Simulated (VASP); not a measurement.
# KMgF3 (R-3m) in VASP: a series of runs

Runs on KMgF3. Level: PBEsol. Tasks: single point.

Program: VASP 6.6.1. These are calculated values, not measurements. Logs are shortened: lines on timing, memory, paths and dates and some standing lists are left out, and cuts for length are marked.

## Step 1: The cell of the first run

Symmetry: R-3m, No. 166, trigonal system. The conventional cell has a = 7.102 Å, b = 7.102 Å, c = 4.349 Å, α = 90.00°, β = 90.00°, γ = 120.00°. Within 2.9 Å of K (site symmetry -3m) lie 2 Mg at 2.17 Å and 6 F at 2.51 Å. Mg (site symmetry -3m) has 6 F at 2.17 Å and 2 K at 2.17 Å within 2.9 Å. Within 2.9 Å of F (site symmetry 2/m) lie 2 Mg at 2.17 Å and 2 K at 2.51 Å and 4 F at 2.51 Å.

## Step 2: Single point, PBEsol

INCAR

```
SYSTEM = KMgF3
PREC = Accurate
ENCUT = 600
EDIFF = 1E-6
ISMEAR = 0
SIGMA = 0.05
LREAL = .FALSE.
LASPH = .TRUE.
NELM = 120
ALGO = Normal
ISIF = 2
LWAVE = .FALSE.
LCHARG = .TRUE.
GGA = PS
LELF = .TRUE.
LVHAR = .TRUE.
NBANDS = 24
GGA_COMPAT = .FALSE.
```

KPOINTS

```
regular mesh
0
G
  6 6 6
  0 0 0
```

POSCAR

```
KMgF3
1.0
    4.1849327606     -0.8369865521     -0.8369865521
   -0.8369865521      4.1849327606     -0.8369865521
   -0.8369865521     -0.8369865521      4.1849327606
K Mg F
1 1 3
Direct
    0.5000000000      0.5000000000      0.5000000000
    0.0000000000      0.0000000000      0.0000000000
    0.5000000000      0.0000000000      0.0000000000
    0.0000000000      0.5000000000      0.0000000000
    0.0000000000      0.0000000000      0.5000000000
```

Potentials or basis: VASP PAW PBE potentials, release 64 (K_sv, Mg, F).

Started as:

```console
cat potpaw_PBE.64/K_sv/POTCAR potpaw_PBE.64/Mg/POTCAR potpaw_PBE.64/F/POTCAR > POTCAR
mpirun -np 1 vasp_std > vasp.out
```

OUTCAR:

```text
SYSTEM = KMgF3
   PREC = Accurate
   ENCUT = 600
   EDIFF = 1E-6
   ISMEAR = 0
   LREAL = .FALSE.
   LASPH = .TRUE.
   NELM = 120
   ISIF = 2
   GGA = PS

 ion  position               nearest neighbor table
   1  0.500  0.500  0.500-   2 2.17   2 2.17   4 2.51   5 2.51   3 2.51   4 2.51   5 2.51   3 2.51

   2  0.000  0.000  0.000-   3 2.17   4 2.17   5 2.17   5 2.17   4 2.17   3 2.17   1 2.17   1 2.17

   3  0.500  0.000  0.000-   2 2.17   2 2.17   1 2.51   1 2.51
   4  0.000  0.500  0.000-   2 2.17   2 2.17   1 2.51   1 2.51
   5  0.000  0.000  0.500-   2 2.17   2 2.17   1 2.51   1 2.51

  LATTYP: Found a body centered cubic cell.
 ALAT       =     5.0219193127

  Lattice vectors:

 A1 = (   4.1849327606,  -0.8369865521,  -0.8369865521)
 A2 = (  -0.8369865521,   4.1849327606,  -0.8369865521)
 A3 = (  -0.8369865521,  -0.8369865521,   4.1849327606)

Analysis of symmetry for initial positions (statically):
=====================================================================
 Subroutine PRICEL returns:
 Original cell was already a primitive cell.

 Routine SETGRP: Setting up the symmetry group for a
 body centered cubic supercell.

 Subroutine GETGRP returns: Found 12 space group operations
 (whereof 12 operations were pure point group operations)
 out of a pool of 48 trial point group operations.

The static configuration has the point symmetry D_3d.

Analysis of symmetry for dynamics (positions and initial velocities):
=====================================================================
 Subroutine PRICEL returns:
 Original cell was already a primitive cell.

 Routine SETGRP: Setting up the symmetry group for a
 body centered cubic supercell.

 Subroutine GETGRP returns: Found 12 space group operations
 (whereof 12 operations were pure point group operations)
 out of a pool of 48 trial point group operations.

The dynamic configuration has the point symmetry D_3d.

 Subroutine INISYM returns: Found 12 space group operations
 (whereof 12 operations are pure point group operations),
 and found     1 'primitive' translations

----------------------------------------------------------------------------------------

                                     Primitive cell

  volume of cell :      63.3256

  direct lattice vectors                    reciprocal lattice vectors
     4.184932761 -0.836986552 -0.836986552     0.265502739  0.066375685  0.066375685
    -0.836986552  4.184932761 -0.836986552     0.066375685  0.265502739  0.066375685
    -0.836986552 -0.836986552  4.184932761     0.066375685  0.066375685  0.265502739

  length of vectors
     4.349109701  4.349109701  4.349109701     0.281608181  0.281608181  0.281608181

  position of ions in fractional coordinates (direct lattice)
     0.500000000  0.500000000  0.500000000
     0.000000000  0.000000000  0.000000000
     0.500000000  1.000000000  1.000000000
     1.000000000  0.500000000  1.000000000
     1.000000000  1.000000000  0.500000000

  ion indices of the primitive-cell ions
   primitive index   ion index
                 1           1
                 2           2
                 3           3
                 4           4
                 5           5

----------------------------------------------------------------------------------------

 KPOINTS: regular mesh

Automatic generation of k-mesh.
 Grid dimensions read from file:
 generate k-points for:    6    6    6

 Generating k-lattice:

  Cartesian coordinates                     Fractional coordinates (reciprocal lattice)
     0.044250457  0.011062614  0.011062614     0.166666667 -0.000000000  0.000000000
     0.011062614  0.044250457  0.011062614    -0.000000000  0.166666667  0.000000000
     0.011062614  0.011062614  0.044250457     0.000000000  0.000000000  0.166666667

  Length of vectors
     0.046934697  0.046934697  0.046934697

  Shift w.r.t. Gamma in fractional coordinates (k-lattice)
     0.000000000  0.000000000  0.000000000

 Subroutine IBZKPT returns following result:
 ===========================================

 Found     32 irreducible k-points:

 Following reciprocal coordinates:
            Coordinates               Weight
  0.000000  0.000000  0.000000      1.000000
  0.166667  0.000000  0.000000      6.000000
  0.166667  0.000000 -0.166667      6.000000
  0.333333  0.000000  0.000000      6.000000
  0.333333  0.000000 -0.333333      6.000000
  0.500000  0.000000  0.000000      3.000000
[... 16 lines left out ...]
  0.166667 -0.166667  0.333333     12.000000
  0.500000  0.500000  0.166667      6.000000
 [... further k-points ...]
   k-points           NKPTS =     32   k-points in BZ     NKDIM =     32   number of bands    NBANDS=     24
   number of dos      NEDOS =    301   number of ions     NIONS =      5
   total plane-waves  NPLWV =  46656
   dimension x,y,z NGX =    36 NGY =   36 NGZ =   36
   dimension x,y,z NGXF=    72 NGYF=   72 NGZF=   72
   ions per type =               1   1   3
   NGX,Y,Z   is equivalent  to a cutoff of  13.76, 13.76, 13.76 a.u.
   NGXF,Y,Z  is equivalent  to a cutoff of  27.52, 27.52, 27.52 a.u.
 SYSTEM =  KMgF3
   PREC   = accura    normal or accurate (medium, high low for compatibility)
   ISTART =      0    job   : 0-new  1-cont  2-samecut
   ICHARG =      2    charge: 1-file 2-atom 10-const
   ISPIN  =      1    spin polarized calculation?
   LNONCOLLINEAR =      F non collinear calculations
   LSORBIT =      F    spin-orbit coupling
   LASPH  =      T    aspherical Exc in radial PAW
   ENCUT  =  600.0 eV  44.10 Ry    6.64 a.u.   8.69  8.69  8.69*2*pi/ulx,y,z
   NELM   =    120;   NELMIN=  2; NELMDL= -5     # of ELM steps
   EDIFF  = 0.1E-05   stopping-criterion for ELM
   LREAL  =      F    real-space projection
   EDIFFG = 0.1E-04   stopping-criterion for IOM
   NSW    =      0    number of steps for IOM
   IBRION =     -1    ionic relax: 0-MD 1-quasi-New 2-CG
   NFREE  =      0    steps in history (QN), initial steepest desc. (CG)
   ISIF   =      2    stress and relaxation
   ISYM   =      2    0-nonsym 1-usesym 2-fastsym
   POTIM  = 0.5000    time-step for ionic-motion
   TEBEG  =    0.0;   TEEND  =   0.0 temperature during run
   PSTRESS=    0.0 pullay stress
   NELECT =      32.0000    total number of electrons
   NUPDOWN=      -1.0000    fix difference up-down
   EMIN   =  10.00;   EMAX   =-10.00  energy-range for DOS
   EFERMI =   0.00;   METHOD = LEGACY
   ISMEAR =     0;   SIGMA  =   0.05  broadening in eV -4-tet -1-fermi 0-gaus
   EFERMI_NEDOS =   21; number of points for ismear=-14 and -15
   IALGO  =     38    algorithm
   IMIX   =      4    mixing-type and parameters
     AMIX     =   0.40;   BMIX     =  1.00
     AMIX_MAG =   1.60;   BMIX_MAG =  1.00
  volume/ion in A,a.u.               =      12.67        85.47
  Fermi-wavevector in a.u.,A,eV,Ry     =   1.303962  2.464132 23.134232  1.700318
  Thomas-Fermi vector in A             =   2.434930
   LORBIT       =      0    0 simple, 1 ext, 2 COOP (PROOUT), +10 PAW based schemes
   GGA     = PS    functional components
   LHFCALC =     F    Hartree Fock is set to
   AEXX    =    0.0000 exact exchange contribution
   IVDW    =     0    specifies the selected vdW correction
   LEPSILON=     F    determine dielectric tensor
   LRPA    =     F    only Hartree local field effects (RPA)
 non-spin polarized calculation
 Gauss-broadening in eV      SIGMA  =   0.05
  energy-cutoff  :      600.00
  volume of cell :       63.33
 maximum number of plane-waves:      2136
   NGX = 17   NGY = 17   NGZ = 17

 number of electron      31.9999998 magnetization

 Free energy of the ion-electron system (eV)
  ---------------------------------------------------
  ext. energy  EPLUGINS =         0.00000000
  ---------------------------------------------------
  free energy    TOTEN  =       -19.57098124 eV

  energy without entropy =      -19.57098124  energy(sigma->0) =      -19.57098124

 E-fermi :   0.2272     XC(G=0):  -9.8860

 val. band max:       -0.1027550096   @ k =   0.5000   0.5000   0.5000
 cond. band min:       4.0984831298   @ k =   0.0000   0.0000   0.0000
 fundamental gap:      4.2012381394
 Fermi energy:         0.2271645887

 k-point     1 :       0.0000    0.0000    0.0000
  band No.  band energies     occupation
      1     -29.1351      2.00000
      2     -20.9107      2.00000
      3     -20.0792      2.00000
      4     -20.0792      2.00000
      5     -13.6796      2.00000
      6     -12.3487      2.00000
[... 16 lines left out ...]
     23      15.0035      0.00000
     24      15.0035      0.00000

 k-point     2 :       0.1667    0.0000    0.0000
  band No.  band energies     occupation
      1     -29.1222      2.00000
      2     -20.8829      2.00000
      3     -20.1355      2.00000
      4     -20.0960      2.00000
      5     -13.6820      2.00000
      6     -12.3400      2.00000
[... 16 lines left out ...]
     23      13.0177      0.00000
     24      14.3919      0.00000

 k-point     3 :       0.1667    0.0000   -0.1667
  band No.  band energies     occupation
      1     -29.1291      2.00000
      2     -20.8756      2.00000
      3     -20.1354      2.00000
      4     -20.0978      2.00000
      5     -13.6414      2.00000
      6     -12.3334      2.00000
[... 16 lines left out ...]
     23      14.2923      0.00000
     24      14.4116      0.00000
[... 514 lines left out ...]
 k-point    23 :       0.1667   -0.1667    0.3333
  band No.  band energies     occupation
      1     -29.0948      2.00000
      2     -20.7820      2.00000
      3     -20.3643      2.00000
      4     -20.0261      2.00000
      5     -13.7293      2.00000
      6     -12.3671      2.00000
[... 16 lines left out ...]
     23      11.0590      0.00000
     24      12.7822      0.00000

 k-point    24 :       0.5000    0.5000    0.1667
  band No.  band energies     occupation
      1     -29.1043      2.00000
      2     -20.6769      2.00000
      3     -20.4777      2.00000
      4     -20.0220      2.00000
      5     -13.6348      2.00000
      6     -12.3227      2.00000
[... 16 lines left out ...]
     23      11.3903      0.00000
     24      11.6011      0.00000

 [... further k-points ...]

------------------------ aborting loop because EDIFF is reached ----------------------------------------

  FORCE on cell =-STRESS in cart. coord.  units (eV):
  Direction    XX          YY          ZZ          XY          YZ          ZX
  --------------------------------------------------------------------------------------
  -------------------------------------------------------------------------------------
  Total        2.3872944      2.3872944      2.3872944      8.6986461      8.6986461      8.6986461
  in kB       60.4000599     60.4000599     60.4000599    220.0812518    220.0812518    220.0812518
  external PRESSURE =      60.4000599 kB  Pullay stress =       0.0000000 kB

 VOLUME and BASIS-vectors are now :
 -----------------------------------------------------------------------------
  energy-cutoff  :      600.00
  volume of cell :       63.33
      direct lattice vectors                 reciprocal lattice vectors
     4.184932761 -0.836986552 -0.836986552     0.265502739  0.066375685  0.066375685
    -0.836986552  4.184932761 -0.836986552     0.066375685  0.265502739  0.066375685
    -0.836986552 -0.836986552  4.184932761     0.066375685  0.066375685  0.265502739

 POSITION                                       TOTAL-FORCE (eV/Angst)
 -----------------------------------------------------------------------------------
      1.25548      1.25548      1.25548         0.000000      0.000000      0.000000
      0.00000      0.00000      0.00000        -0.000000      0.000000     -0.000000
      2.09247     -0.41849     -0.41849        -0.000000     -0.000000     -0.000000
     -0.41849      2.09247     -0.41849        -0.000000      0.000000     -0.000000
     -0.41849     -0.41849      2.09247        -0.000000     -0.000000     -0.000000
 -----------------------------------------------------------------------------------
    total drift:                                0.000000      0.000000     -0.000000

  FREE ENERGIE OF THE ION-ELECTRON SYSTEM (eV)
  ---------------------------------------------------
  free  energy   TOTEN  =       -19.5709812382 eV

  energy  without entropy=      -19.5709812382  energy(sigma->0) =      -19.57098124
```

Wall time 1.7 min (1 thread of Intel Xeon 8259CL, shared host); peak memory 0.24 GiB.

What came out:

```
Free energy            : -19.5710 eV
Pressure               : 6.0 GPa
Band gap on the k mesh : 4.20 eV (least direct gap 4.25 eV)
```

Caveat: the cell stands under pressure; the PAW data sets were made with another functional, which shifts forces and pressure a little. A k mesh can miss the band edges.

## Step 3: Single point, PBEsol

INCAR

```
  PREC = Accurate
  ENCUT = 600
  EDIFF = 1E-6
  ISMEAR = 0
  SIGMA = 0.05
  LREAL = False
  LASPH = True
  NELM = 120
  ALGO = Normal
  ISIF = 2
  LWAVE = False
  LCHARG = False
  GGA = PS
  NBANDS = 24
  GGA_COMPAT = False
```

KPOINTS

```
Automatic mesh
0
Gamma
  6 6 6
```

POSCAR: that of step 2 with these lines changed.

```diff
@@ -2,5 +2,5 @@
 1.0
-    4.1849327606     -0.8369865521     -0.8369865521
-   -0.8369865521      4.1849327606     -0.8369865521
-   -0.8369865521     -0.8369865521      4.1849327606
+    4.2181479020      1.0545369755      1.0545369755
+    1.0545369755      4.2181479020      1.0545369755
+    1.0545369755      1.0545369755      4.2181479020
 K Mg F
```

Potentials or basis: VASP PAW PBE potentials, release 64 (K_sv, Mg, F).

Started as:

```console
cat potpaw_PBE.64/K_sv/POTCAR potpaw_PBE.64/Mg/POTCAR potpaw_PBE.64/F/POTCAR > POTCAR
mpirun -np 1 vasp_std > vasp.out
```

OUTCAR:

```text
PREC = Accurate
   ENCUT = 600
   EDIFF = 1E-6
   ISMEAR = 0
   LREAL = False
   LASPH = True
   NELM = 120
   ISIF = 2
   GGA = PS

 ion  position               nearest neighbor table
   1  0.500  0.500  0.500-   3 2.24   4 2.24   3 2.24   5 2.24   4 2.24   5 2.24   2 3.16   2 3.16
                             2 3.16   2 3.16   2 3.16   2 3.16
   2  0.000  0.000  0.000-   3 2.24   4 2.24   4 2.24   3 2.24   5 2.24   5 2.24   1 3.16   1 3.16
                             1 3.16   1 3.16   1 3.16   1 3.16
   3  0.500  0.000  0.000-   2 2.24   2 2.24   1 2.24   1 2.24
   4  0.000  0.500  0.000-   2 2.24   2 2.24   1 2.24   1 2.24
[... 853 lines left out ...]
  -------------------------------------------------------------------------------------
  Total        8.7601755      8.7601755      8.7601755    -11.9165678    -11.9165678    -11.9165678
  in kB      221.6379855    221.6379855    221.6379855   -301.4967072   -301.4967072   -301.4967072
  external PRESSURE =     221.6379855 kB  Pullay stress =       0.0000000 kB

 VOLUME and BASIS-vectors are now :
 -----------------------------------------------------------------------------
  energy-cutoff  :      600.00
  volume of cell :       63.33
      direct lattice vectors                 reciprocal lattice vectors
     4.218147902  1.054536976  1.054536976     0.263412080 -0.052682416 -0.052682416
     1.054536976  4.218147902  1.054536976    -0.052682416  0.263412080 -0.052682416
     1.054536976  1.054536976  4.218147902    -0.052682416 -0.052682416  0.263412080

 POSITION                                       TOTAL-FORCE (eV/Angst)
 -----------------------------------------------------------------------------------
      3.16361      3.16361      3.16361         0.000000     -0.000000      0.000000
      0.00000      0.00000      0.00000         0.000000     -0.000000     -0.000000
      2.10907      0.52727      0.52727        -0.000000     -0.000000     -0.000000
      0.52727      2.10907      0.52727        -0.000000      0.000000     -0.000000
      0.52727      0.52727      2.10907        -0.000000      0.000000     -0.000000
 -----------------------------------------------------------------------------------
    total drift:                                0.000000      0.000000     -0.000000

  FREE ENERGIE OF THE ION-ELECTRON SYSTEM (eV)
  ---------------------------------------------------
  free  energy   TOTEN  =       -18.2506535428 eV

  energy  without entropy=      -18.2506535428  energy(sigma->0) =      -18.25065354
```

stdout:

```text
POSCAR found type information on POSCAR K MgF
 POSCAR found :  3 types and       5 ions
 scaLAPACK will be used
 -----------------------------------------------------------------------------
|                                                                             |
|                                                                             |
|     You enforced a specific xc type in the INCAR file but a different       |
|     I HOPE YOU KNOW WHAT YOU ARE DOING!                                     |
|                                                                             |
 -----------------------------------------------------------------------------

 LDA part: xc-table for (Slater+PW92), standard interpolation
 POSCAR, INCAR and KPOINTS ok, starting setup
 FFT: planning ... GRIDC
 FFT: planning ... GRID_SOFT
 FFT: planning ... GRID
 WAVECAR not read
 entering main loop
```

Run time: 1.7 min. Hardware: 1 thread of Intel Xeon 8259CL, shared host; peak memory 0.23 GiB.

What came out:

```
Free energy            : -18.2507 eV
Pressure               : 22.2 GPa
Band gap on the k mesh : 0.48 eV
```

Caveat: the cell stands under pressure; semilocal functionals underestimate gaps, and a narrow one can read as zero; the PAW data sets were made with another functional, which shifts forces and pressure a little.
